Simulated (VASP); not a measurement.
# Pd in VASP: relaxation of the atoms with PBE

Aim: the relaxation of the atoms of Pd with PBE.

All numbers are computed with VASP 6.6.1; they aren't measurements. Logs are shortened: lines on timing, memory, paths and dates and some standing lists are left out, and cuts for length are marked.

**1. The cell of the first run**

The cell holds a slab with vacuum, 4 atoms: a = 2.789 Å, b = 2.789 Å, c = 21.916 Å, α = 90.00°, β = 90.00°, γ = 90.00°.

**2. Relaxation of the atoms, PBE**

The input, INCAR:

```
SYSTEM = Pd
PREC = Accurate
ENCUT = 520
EDIFF = 1E-6
ISMEAR = -1
SIGMA = 0.05
LREAL = .False.
LASPH = .True.
NELM = 100
ALGO = Normal
ISIF = 2
LWAVE = .False.
LCHARG = .False.
LDIPOL = .True.
IDIPOL = 3
DIPOL = 0.5 0.5 0.500
GGA = PE
IBRION = 2
NSW = 32
EDIFFG = -0.01
```

The input, KPOINTS:

```
Automatic mesh
0
Gamma
  12 12 1
  0 0 0
```

The input, POSCAR:

```
Pd
1.0
    2.7888697466      0.0000000000      0.0000000000
    0.0000000000      2.7888697466      0.0000000000
    0.0000000000      0.0000000000     21.9161000000
Pd
4
Direct
    0.2500000000      0.2500000000      0.3670678680
    0.7500000000      0.7500000000      0.4554426021
    0.2500000000      0.2500000000      0.5445573986
    0.7500000000      0.7500000000      0.6329321308
```

Potentials or basis: VASP PAW PBE potentials, release 64 (Pd).

On the command line:

```bash
$ cat potpaw_PBE.64/Pd/POTCAR > POTCAR
$ mpirun -np 1 vasp_std > vasp.out
```

OUTCAR:

```text
SYSTEM = Pd
   PREC = Accurate
   ENCUT = 520
   EDIFF = 1E-6
   ISMEAR = -1
   LREAL = .False.
   LASPH = .True.
   NELM = 100
   ISIF = 2
   GGA = PE
   IBRION = 2
   NSW = 32
   EDIFFG = -0.01

 ion  position               nearest neighbor table
   1  0.250  0.250  0.367-   2 2.76   2 2.76   2 2.76   2 2.76
   2  0.750  0.750  0.455-   1 2.76   1 2.76   1 2.76   1 2.76   3 2.78   3 2.78   3 2.78   3 2.78

   3  0.250  0.250  0.545-   4 2.76   4 2.76   4 2.76   4 2.76   2 2.78   2 2.78   2 2.78   2 2.78

   4  0.750  0.750  0.633-   3 2.76   3 2.76   3 2.76   3 2.76

  LATTYP: Found a simple tetragonal cell.
 ALAT       =     2.7888697466
 C/A-ratio  =     7.8584164882

  Lattice vectors:

 A1 = (   2.7888697466,   0.0000000000,   0.0000000000)
 A2 = (   0.0000000000,   2.7888697466,   0.0000000000)
 A3 = (   0.0000000000,   0.0000000000,  21.9161000000)

Analysis of symmetry for initial positions (statically):
=====================================================================
 Subroutine PRICEL returns:
 Original cell was already a primitive cell.

 Routine SETGRP: Setting up the symmetry group for a
 simple tetragonal supercell.

 Subroutine GETGRP returns: Found 16 space group operations
 (whereof  4 operations were pure point group operations)
 out of a pool of 16 trial point group operations.

The static configuration has the point symmetry C_2h.
 The point group associated with its full space group is D_4h.

Analysis of symmetry for dynamics (positions and initial velocities):
=====================================================================
 Subroutine PRICEL returns:
 Original cell was already a primitive cell.

 Routine SETGRP: Setting up the symmetry group for a
 simple tetragonal supercell.

 Subroutine GETGRP returns: Found 16 space group operations
 (whereof  4 operations were pure point group operations)
 out of a pool of 16 trial point group operations.

The dynamic configuration has the point symmetry C_2h.
 The point group associated with its full space group is D_4h.

 Subroutine INISYM returns: Found 16 space group operations
 (whereof  4 operations are pure point group operations),
 and found     1 'primitive' translations

----------------------------------------------------------------------------------------

                                     Primitive cell

  volume of cell :     170.4589

  direct lattice vectors                    reciprocal lattice vectors
     2.788869747  0.000000000  0.000000000     0.358568198  0.000000000  0.000000000
     0.000000000  2.788869747  0.000000000     0.000000000  0.358568198  0.000000000
     0.000000000  0.000000000 21.916100000     0.000000000  0.000000000  0.045628556

  length of vectors
     2.788869747  2.788869747 21.916100000     0.358568198  0.358568198  0.045628556

  position of ions in fractional coordinates (direct lattice)
     0.250000000  0.250000000  0.367067868
     0.750000000  0.750000000  0.455442602
     0.250000000  0.250000000  0.544557399
     0.750000000  0.750000000  0.632932131

  ion indices of the primitive-cell ions
   primitive index   ion index
                 1           1
                 2           2
                 3           3
                 4           4

----------------------------------------------------------------------------------------

 KPOINTS: Automatic mesh

Automatic generation of k-mesh.
 Grid dimensions read from file:
 generate k-points for:   12   12    1

 Generating k-lattice:
[... 71 lines left out ...]
   TEBEG  =    0.0;   TEEND  =   0.0 temperature during run
   PSTRESS=    0.0 pullay stress
   NELECT =      40.0000    total number of electrons
   NUPDOWN=      -1.0000    fix difference up-down
   EMIN   =  10.00;   EMAX   =-10.00  energy-range for DOS
   EFERMI =   0.00;   METHOD = LEGACY
   ISMEAR =    -1;   SIGMA  =   0.05  broadening in eV -4-tet -1-fermi 0-gaus
   EFERMI_NEDOS =   21; number of points for ismear=-14 and -15
   IALGO  =     38    algorithm
   IMIX   =      4    mixing-type and parameters
     AMIX     =   0.40;   BMIX     =  1.00
     AMIX_MAG =   1.60;   BMIX_MAG =  1.00
  volume/ion in A,a.u.               =      42.61       287.58
  Fermi-wavevector in a.u.,A,eV,Ry     =   1.009768  1.908185 13.872926  1.019631
  Thomas-Fermi vector in A             =   2.142716
   LORBIT       =      0    0 simple, 1 ext, 2 COOP (PROOUT), +10 PAW based schemes
   GGA     = PE    functional components
   LHFCALC =     F    Hartree Fock is set to
   AEXX    =    0.0000 exact exchange contribution
   IVDW    =     0    specifies the selected vdW correction
   LEPSILON=     F    determine dielectric tensor
   LRPA    =     F    only Hartree local field effects (RPA)
 conjugate gradient relaxation of ions
 non-spin polarized calculation
  energy-cutoff  :      520.00
  volume of cell :      170.46
 maximum number of plane-waves:      4620
 NGX is ok and might be reduce to    24

 dipolmoment           0.000000      0.000000     -0.000000 electrons x Angstroem

--------------------------------------- Ionic step        1  -------------------------------------------

 number of electron      40.0000015 magnetization

 Free energy of the ion-electron system (eV)
  ---------------------------------------------------
  ext. energy  EPLUGINS =         0.00000000
  ---------------------------------------------------
  free energy    TOTEN  =       -19.42960253 eV

  energy without entropy =      -19.35077421  energy(sigma->0) =      -19.39018837

------------------------ aborting loop because EDIFF is reached ----------------------------------------

  FORCE on cell =-STRESS in cart. coord.  units (eV):
  Direction    XX          YY          ZZ          XY          YZ          ZX
  --------------------------------------------------------------------------------------
  -------------------------------------------------------------------------------------
  Total       -1.8545679     -1.8545679     -0.0965864     -0.0000000     -0.0000000      0.0000000
  in kB      -17.4314532    -17.4314532     -0.9078346     -0.0000000     -0.0000000      0.0000000
  external PRESSURE =     -11.9235803 kB  Pullay stress =       0.0000000 kB

 VOLUME and BASIS-vectors are now :
 -----------------------------------------------------------------------------
  energy-cutoff  :      520.00
  volume of cell :      170.46
      direct lattice vectors                 reciprocal lattice vectors
     2.788869747  0.000000000  0.000000000     0.358568198  0.000000000  0.000000000
     0.000000000  2.788869747  0.000000000     0.000000000  0.358568198  0.000000000
     0.000000000  0.000000000 21.916100000     0.000000000  0.000000000  0.045628556

 POSITION                                       TOTAL-FORCE (eV/Angst)
 -----------------------------------------------------------------------------------
      0.69722      0.69722      8.04470        -0.000000     -0.000000      0.011023
      2.09165      2.09165      9.98153         0.000000     -0.000000     -0.000226
      0.69722      0.69722     11.93457         0.000000      0.000000      0.000226
      2.09165      2.09165     13.87140        -0.000000      0.000000     -0.011023
 -----------------------------------------------------------------------------------
    total drift:                                0.000000      0.000000      0.000008

  FREE ENERGIE OF THE ION-ELECTRON SYSTEM (eV)
  ---------------------------------------------------
  free  energy   TOTEN  =       -19.4296025302 eV

  energy  without entropy=      -19.3507742070  energy(sigma->0) =      -19.39018837

--------------------------------------- Ionic step        2  -------------------------------------------

 number of electron      40.0000014 magnetization

 dipolmoment           0.000000      0.000000      0.000000 electrons x Angstroem

 Free energy of the ion-electron system (eV)
  ---------------------------------------------------
  ext. energy  EPLUGINS =         0.00000000
  ---------------------------------------------------
  free energy    TOTEN  =       -19.42961338 eV

  energy without entropy =      -19.35080828  energy(sigma->0) =      -19.39021083

 E-fermi :   0.0523     XC(G=0):  -5.4489

 val. band max:        0.0445287200   @ k =   0.0000   0.0000   0.0000
 cond. band min:       0.0537885708   @ k =   0.3333   0.1667   0.0000
 fundamental gap:      0.0092598508
 Fermi energy:         0.0523414657

 k-point     1 :       0.0000    0.0000    0.0000
  band No.  band energies     occupation
      1      -6.2439      2.00000
      2      -4.9438      2.00000
      3      -4.5937      2.00000
      4      -4.5654      2.00000
      5      -4.1208      2.00000
      6      -3.9196      2.00000
[... 637 lines left out ...]
     23       5.6924      0.00000
     24       5.7706      0.00000

 [... further k-points ...]

------------------------ aborting loop because EDIFF is reached ----------------------------------------

 vacuum level on the upper side and lower side of the slab       (xc-potential included)        -0.072        -0.072

  FORCE on cell =-STRESS in cart. coord.  units (eV):
  Direction    XX          YY          ZZ          XY          YZ          ZX
  --------------------------------------------------------------------------------------
  -------------------------------------------------------------------------------------
  Total       -1.8448450     -1.8448450     -0.0852827     -0.0000000      0.0000000      0.0000000
  in kB      -17.3400649    -17.3400649     -0.8015891     -0.0000000      0.0000000      0.0000000
  external PRESSURE =     -11.8272396 kB  Pullay stress =       0.0000000 kB

 VOLUME and BASIS-vectors are now :
 -----------------------------------------------------------------------------
  energy-cutoff  :      520.00
  volume of cell :      170.46
      direct lattice vectors                 reciprocal lattice vectors
     2.788869747  0.000000000  0.000000000     0.358568198  0.000000000  0.000000000
     0.000000000  2.788869747  0.000000000     0.000000000  0.358568198  0.000000000
     0.000000000  0.000000000 21.916100000     0.000000000  0.000000000  0.045628556

 POSITION                                       TOTAL-FORCE (eV/Angst)
 -----------------------------------------------------------------------------------
      0.69722      0.69722      8.04523         0.000000     -0.000000      0.008077
      2.09165      2.09165      9.98151        -0.000000      0.000000      0.002519
      0.69722      0.69722     11.93459        -0.000000     -0.000000     -0.002519
      2.09165      2.09165     13.87087        -0.000000     -0.000000     -0.008077
 -----------------------------------------------------------------------------------
    total drift:                                0.000000     -0.000000      0.000008

  FREE ENERGIE OF THE ION-ELECTRON SYSTEM (eV)
  ---------------------------------------------------
  free  energy   TOTEN  =       -19.4296133753 eV

  energy  without entropy=      -19.3508082842  energy(sigma->0) =      -19.39021083

 reached required accuracy - stopping structural energy minimisation

 vacuum level on the upper side and lower side of the slab         5.067         5.067
```

It took 4.3 min on 1 thread of Intel Xeon 8481C, shared host; peak memory 0.35 GiB.

Results:

```yaml
Free_energy: -19.4296 eV
Energy_gained_by_relaxing: 0.0 meV/atom
Ionic_steps: 2
Largest_force_after_relaxing: 0.008 eV/Å
Band_gap_on_the_k_mesh: zero (bands 20 and 21 overlap by 0.79 eV)
```

Forces on the atoms (eV/Å):
```
Pd   0.000  0.000  0.008
Pd   0.000  0.000  0.003
Pd   0.000  0.000 -0.003
Pd   0.000  0.000 -0.008
```

Final structure:
```
Pd
1.0
     2.78887    0.00000    0.00000
     0.00000    2.78887    0.00000
     0.00000    0.00000   21.91610
Pd
4
Direct
  0.25000 0.25000 0.36709
  0.75000 0.75000 0.45544
  0.25000 0.25000 0.54456
  0.75000 0.75000 0.63291
```

Levels at points of the mesh, in eV from the Fermi level:
```
           k point  band 18  band 19  band 20  band 21  band 22  band 23
(0.00, 0.00, 0.00)    -0.54    -0.54    -0.17    -0.01     0.11     0.11
(0.50, 0.00, 0.00)    -0.50    -0.09    -0.09     1.83     1.83     2.26
(0.50, 0.50, 0.00)     0.24     0.56     0.56     4.37     4.37     6.70
```
